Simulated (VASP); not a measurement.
# Nb3C5 (Im-3m) in VASP: single point with PBE

Aim: the single point of Nb3C5 with PBE.

All numbers are computed with VASP 6.6.1; they aren't measurements. Logs are shortened: lines on timing, memory, paths and dates and some standing lists are left out, and cuts for length are marked.

## 1. The cell of the first run

It takes space group Im-3m (No. 229, cubic). The conventional cell has a = 5.445 Å, b = 5.445 Å, c = 5.445 Å, α = 90.00°, β = 90.00°, γ = 90.00°. Nb (site symmetry 4/mmm) has 10 C at 2.36 to 2.72 Å and 4 Nb at 2.72 Å within 3.1 Å. Within 3.1 Å of C (site symmetry m-3m) lie 8 C at 2.36 Å and 6 Nb at 2.72 Å. C (site symmetry -3m) has 6 Nb at 2.36 Å and 8 C at 2.36 to 2.72 Å within 3.1 Å.

The cell was generated, and may not be a known phase.

## 2. Single point, PBE

Input file INCAR:

```
ALGO     = Normal         # electronic algorithm
EDIFF    = 1E-6           # SCF threshold, eV
ENCUT    = 600            # plane-wave cutoff, eV
GGA      = PE             # functional
GGA_COMPAT= F            
ISIF     = 2              # what is computed and relaxed
ISMEAR   = 0              # smearing method
LASPH    = T              # aspherical terms in the spheres
LCHARG   = T              # write CHGCAR
LELF     = T              # ELF
LREAL    = F              # projectors in reciprocal space
LVHAR    = T            
LWAVE    = F              # write WAVECAR
NBANDS   = 40             # bands
NELM     = 120            # most SCF steps
PREC     = Accurate       # precision mode
SIGMA    = 0.2            # smearing width, eV
```

Input file KPOINTS:

```
k-points
0
Gamma
  4 4 4
```

Input file POSCAR:

```
Nb3C5
1.0
   -2.7223958893      2.7223958893      2.7223958893
    2.7223958893     -2.7223958893      2.7223958893
    2.7223958893      2.7223958893     -2.7223958893
Nb C
3 5
Direct
    0.0000000000      0.5000000000      0.5000000000
    0.5000000000      0.5000000000      0.0000000000
    0.5000000000      0.0000000000      0.5000000000
    0.0000000000      0.0000000000      0.0000000000
    0.0000000000      0.0000000000      0.5000000000
    0.0000000000      0.5000000000      0.0000000000
    0.5000000000      0.0000000000      0.0000000000
    0.5000000000      0.5000000000      0.5000000000
```

Potentials or basis: VASP PAW PBE potentials, release 64 (Nb_sv, C).

Run with:

```console
> cat potpaw_PBE.64/Nb_sv/POTCAR potpaw_PBE.64/C/POTCAR > POTCAR
> mpirun -np 1 vasp_std > vasp.out
```

OUTCAR:

```text
EDIFF = 1E-6
   ENCUT = 600
   GGA = PE
   ISIF = 2
   ISMEAR = 0
   LASPH = T
   LREAL = F
   NELM = 120
   PREC = Accurate

 ion  position               nearest neighbor table
   1  0.000  0.500  0.500-   5 2.36   6 2.36   7 2.36   8 2.36   6 2.36   5 2.36   8 2.36   7 2.36
                             2 2.72   2 2.72   3 2.72   3 2.72
   2  0.500  0.500  0.000-   5 2.36   6 2.36   7 2.36   8 2.36   8 2.36   7 2.36   6 2.36   5 2.36
                             3 2.72   1 2.72   1 2.72   3 2.72
   3  0.500  0.000  0.500-   5 2.36   6 2.36   7 2.36   8 2.36   7 2.36   8 2.36   5 2.36   6 2.36
                             2 2.72   1 2.72   1 2.72   2 2.72
   4  0.000  0.000  0.000-
   5  0.000  0.000  0.500-   1 2.36   2 2.36   3 2.36   1 2.36   3 2.36   2 2.36
   6  0.000  0.500  0.000-   1 2.36   2 2.36   3 2.36   1 2.36   2 2.36   3 2.36
   7  0.500  0.000  0.000-   1 2.36   2 2.36   3 2.36   3 2.36   2 2.36   1 2.36
   8  0.500  0.500  0.500-   1 2.36   2 2.36   3 2.36   2 2.36   3 2.36   1 2.36

  LATTYP: Found a body centered cubic cell.
 ALAT       =     5.4447917786

  Lattice vectors:

 A1 = (  -2.7223958893,   2.7223958893,   2.7223958893)
 A2 = (   2.7223958893,  -2.7223958893,   2.7223958893)
 A3 = (   2.7223958893,   2.7223958893,  -2.7223958893)

Analysis of symmetry for initial positions (statically):
=====================================================================
 Subroutine PRICEL returns:
 Original cell was already a primitive cell.

 Routine SETGRP: Setting up the symmetry group for a
 body centered cubic supercell.

 Subroutine GETGRP returns: Found 48 space group operations
 (whereof 48 operations were pure point group operations)
 out of a pool of 48 trial point group operations.

The static configuration has the point symmetry O_h .

Analysis of symmetry for dynamics (positions and initial velocities):
=====================================================================
 Subroutine PRICEL returns:
 Original cell was already a primitive cell.

 Routine SETGRP: Setting up the symmetry group for a
 body centered cubic supercell.

 Subroutine GETGRP returns: Found 48 space group operations
 (whereof 48 operations were pure point group operations)
 out of a pool of 48 trial point group operations.

The dynamic configuration has the point symmetry O_h .

 Subroutine INISYM returns: Found 48 space group operations
 (whereof 48 operations are pure point group operations),
 and found     1 'primitive' translations

----------------------------------------------------------------------------------------

                                     Primitive cell

  volume of cell :      80.7075

  direct lattice vectors                    reciprocal lattice vectors
    -2.722395889  2.722395889  2.722395889     0.000000000  0.183661752  0.183661752
     2.722395889 -2.722395889  2.722395889     0.183661752  0.000000000  0.183661752
     2.722395889  2.722395889 -2.722395889     0.183661752  0.183661752  0.000000000

  length of vectors
     4.715327999  4.715327999  4.715327999     0.259736941  0.259736941  0.259736941

  position of ions in fractional coordinates (direct lattice)
     0.000000000  0.500000000  0.500000000
     0.500000000  0.500000000  0.000000000
     0.500000000  0.000000000  0.500000000
     0.000000000  0.000000000  0.000000000
     0.000000000  0.000000000  0.500000000
     0.000000000  0.500000000  0.000000000
     0.500000000  0.000000000  0.000000000
     0.500000000  0.500000000  0.500000000

  ion indices of the primitive-cell ions
   primitive index   ion index
                 1           1
                 2           2
                 3           3
                 4           4
                 5           5
                 6           6
                 7           7
                 8           8

----------------------------------------------------------------------------------------

 KPOINTS: k-points

Automatic generation of k-mesh.
 Grid dimensions read from file:
 generate k-points for:    4    4    4

 Generating k-lattice:

  Cartesian coordinates                     Fractional coordinates (reciprocal lattice)
     0.000000000  0.045915438  0.045915438     0.250000000  0.000000000  0.000000000
     0.045915438  0.000000000  0.045915438     0.000000000  0.250000000  0.000000000
     0.045915438  0.045915438  0.000000000     0.000000000  0.000000000  0.250000000

  Length of vectors
     0.064934235  0.064934235  0.064934235

  Shift w.r.t. Gamma in fractional coordinates (k-lattice)
     0.000000000  0.000000000  0.000000000

 Subroutine IBZKPT returns following result:
 ===========================================

 Found      8 irreducible k-points:

 Following reciprocal coordinates:
            Coordinates               Weight
  0.000000  0.000000  0.000000      1.000000
  0.250000  0.000000  0.000000     12.000000
  0.500000  0.000000  0.000000      6.000000
  0.250000  0.250000  0.000000     24.000000
  0.250000  0.250000  0.250000      2.000000
 -0.250000  0.250000  0.250000      6.000000
  0.500000  0.500000  0.250000     12.000000
  0.500000  0.500000  0.500000      1.000000
   k-points           NKPTS =      8   k-points in BZ     NKDIM =      8   number of bands    NBANDS=     40
   number of dos      NEDOS =    301   number of ions     NIONS =      8
   total plane-waves  NPLWV =  64000
   dimension x,y,z NGX =    40 NGY =   40 NGZ =   40
   dimension x,y,z NGXF=    80 NGYF=   80 NGZF=   80
   ions per type =               3   5
   NGX,Y,Z   is equivalent  to a cutoff of  14.10, 14.10, 14.10 a.u.
   NGXF,Y,Z  is equivalent  to a cutoff of  28.21, 28.21, 28.21 a.u.
 SYSTEM =  unknown system
   PREC   = accura    normal or accurate (medium, high low for compatibility)
   ISTART =      0    job   : 0-new  1-cont  2-samecut
   ICHARG =      2    charge: 1-file 2-atom 10-const
   ISPIN  =      1    spin polarized calculation?
   LNONCOLLINEAR =      F non collinear calculations
   LSORBIT =      F    spin-orbit coupling
   LASPH  =      T    aspherical Exc in radial PAW
   ENCUT  =  600.0 eV  44.10 Ry    6.64 a.u.   9.42  9.42  9.42*2*pi/ulx,y,z
   NELM   =    120;   NELMIN=  2; NELMDL= -5     # of ELM steps
   EDIFF  = 0.1E-05   stopping-criterion for ELM
   LREAL  =      F    real-space projection
   EDIFFG = 0.1E-04   stopping-criterion for IOM
   NSW    =      0    number of steps for IOM
   IBRION =     -1    ionic relax: 0-MD 1-quasi-New 2-CG
   NFREE  =      0    steps in history (QN), initial steepest desc. (CG)
   ISIF   =      2    stress and relaxation
   ISYM   =      2    0-nonsym 1-usesym 2-fastsym
   POTIM  = 0.5000    time-step for ionic-motion
   TEBEG  =    0.0;   TEEND  =   0.0 temperature during run
   PSTRESS=    0.0 pullay stress
   NELECT =      59.0000    total number of electrons
   NUPDOWN=      -1.0000    fix difference up-down
   EMIN   =  10.00;   EMAX   =-10.00  energy-range for DOS
   EFERMI =   0.00;   METHOD = LEGACY
   ISMEAR =     0;   SIGMA  =   0.20  broadening in eV -4-tet -1-fermi 0-gaus
   EFERMI_NEDOS =   21; number of points for ismear=-14 and -15
   IALGO  =     38    algorithm
   IMIX   =      4    mixing-type and parameters
     AMIX     =   0.40;   BMIX     =  1.00
     AMIX_MAG =   1.60;   BMIX_MAG =  1.00
  volume/ion in A,a.u.               =      10.09        68.08
  Fermi-wavevector in a.u.,A,eV,Ry     =   1.474758  2.786889 29.591481  2.174912
  Thomas-Fermi vector in A             =   2.589491
   LORBIT       =      0    0 simple, 1 ext, 2 COOP (PROOUT), +10 PAW based schemes
   GGA     = PE    functional components
   LHFCALC =     F    Hartree Fock is set to
   AEXX    =    0.0000 exact exchange contribution
   IVDW    =     0    specifies the selected vdW correction
   LEPSILON=     F    determine dielectric tensor
   LRPA    =     F    only Hartree local field effects (RPA)
 non-spin polarized calculation
 Gauss-broadening in eV      SIGMA  =   0.20
  energy-cutoff  :      600.00
  volume of cell :       80.71
 maximum number of plane-waves:      2731
 NGX is ok and might be reduce to    40

 number of electron      59.0000003 magnetization

 Free energy of the ion-electron system (eV)
  ---------------------------------------------------
  ext. energy  EPLUGINS =         0.00000000
  ---------------------------------------------------
  free energy    TOTEN  =       -66.99335967 eV

  energy without entropy =      -66.92712300  energy(sigma->0) =      -66.96024133

 E-fermi :  11.5129     XC(G=0): -13.1040

 val. band max:       11.4970952981   @ k =   0.5000   0.5000   0.5000
 cond. band min:      11.5143633983   @ k =   0.5000   0.5000   0.5000
 fundamental gap:      0.0172681002
 Fermi energy:        11.5128992801

 k-point     1 :       0.0000    0.0000    0.0000
  band No.  band energies     occupation
      1     -44.0892      2.00000
      2     -43.8070      2.00000
      3     -43.8070      2.00000
      4     -20.7241      2.00000
      5     -20.7241      2.00000
      6     -20.7241      2.00000
[... 32 lines left out ...]
     39      13.9203      0.00000
     40      14.0085      0.00000

 k-point     2 :       0.2500    0.0000    0.0000
  band No.  band energies     occupation
      1     -44.0529      2.00000
      2     -43.8434      2.00000
      3     -43.8087      2.00000
      4     -20.7308      2.00000
      5     -20.5441      2.00000
      6     -20.5261      2.00000
[... 247 lines left out ...]
     39      16.0276      0.00000
     40      16.2173      0.00000

 k-point     8 :       0.5000    0.5000    0.5000
  band No.  band energies     occupation
      1     -43.9897      2.00000
      2     -43.9897      2.00000
      3     -43.7233      2.00000
      4     -20.7999      2.00000
      5     -20.7999      2.00000
      6     -20.7999      2.00000
[... 32 lines left out ...]
     39      17.2507      0.00000
     40      17.4144      0.00000

------------------------ aborting loop because EDIFF is reached ----------------------------------------

  FORCE on cell =-STRESS in cart. coord.  units (eV):
  Direction    XX          YY          ZZ          XY          YZ          ZX
  --------------------------------------------------------------------------------------
  -------------------------------------------------------------------------------------
  Total       -0.2017890     -0.2017890     -0.2017890      0.0000000      0.0000000     -0.0000000
  in kB       -4.0058453     -4.0058453     -4.0058453      0.0000000      0.0000000     -0.0000000
  external PRESSURE =      -4.0058453 kB  Pullay stress =       0.0000000 kB

 VOLUME and BASIS-vectors are now :
 -----------------------------------------------------------------------------
  energy-cutoff  :      600.00
  volume of cell :       80.71
      direct lattice vectors                 reciprocal lattice vectors
    -2.722395889  2.722395889  2.722395889     0.000000000  0.183661752  0.183661752
     2.722395889 -2.722395889  2.722395889     0.183661752  0.000000000  0.183661752
     2.722395889  2.722395889 -2.722395889     0.183661752  0.183661752  0.000000000

 POSITION                                       TOTAL-FORCE (eV/Angst)
 -----------------------------------------------------------------------------------
      2.72240      0.00000      0.00000        -0.000000     -0.000000      0.000000
      0.00000      0.00000      2.72240         0.000000     -0.000000     -0.000000
      0.00000      2.72240      0.00000         0.000000     -0.000000     -0.000000
      0.00000      0.00000      0.00000        -0.000000      0.000000     -0.000000
      1.36120      1.36120     -1.36120        -0.000000      0.000000      0.000000
      1.36120     -1.36120      1.36120        -0.000000     -0.000000     -0.000000
     -1.36120      1.36120      1.36120        -0.000000      0.000000     -0.000000
      1.36120      1.36120      1.36120        -0.000000      0.000000      0.000000
 -----------------------------------------------------------------------------------
    total drift:                               -0.000000     -0.000000      0.000000

  FREE ENERGIE OF THE ION-ELECTRON SYSTEM (eV)
  ---------------------------------------------------
  free  energy   TOTEN  =       -66.9933596670 eV

  energy  without entropy=      -66.9271229954  energy(sigma->0) =      -66.96024133
```

Wall time 83 s (1 thread of Intel Xeon 8481C, shared host); peak memory 0.24 GiB.

Results:

| Quantity | Value |
| --- | --- |
| Free energy | -66.9934 eV |
| Pressure | -0.4 GPa |
| Band gap on the k mesh | zero (an odd number of electrons rules out a gap without spin polarisation) |

Levels at points of the mesh, in eV from the Fermi level:
| k point | band 27 | band 28 | band 29 | band 30 | band 31 | band 32 |
| --- | --- | --- | --- | --- | --- | --- |
| (0.00, 0.00, 0.00) | 0.19 | 0.19 | 0.35 | 1.05 | 1.05 | 1.05 |
| (0.50, 0.00, 0.00) | -1.06 | -0.91 | -0.70 | -0.44 | 0.95 | 1.01 |
| (0.50, 0.50, 0.50) | -0.69 | -0.39 | -0.39 | -0.39 | -0.02 | -0.02 |

Caveat: the k points lie up to 0.41 Å⁻¹ apart, too coarse for converged energies and pressures of a metal; an odd number of electrons without spin polarisation forces a metal; a magnetic or distorted state may lie lower.
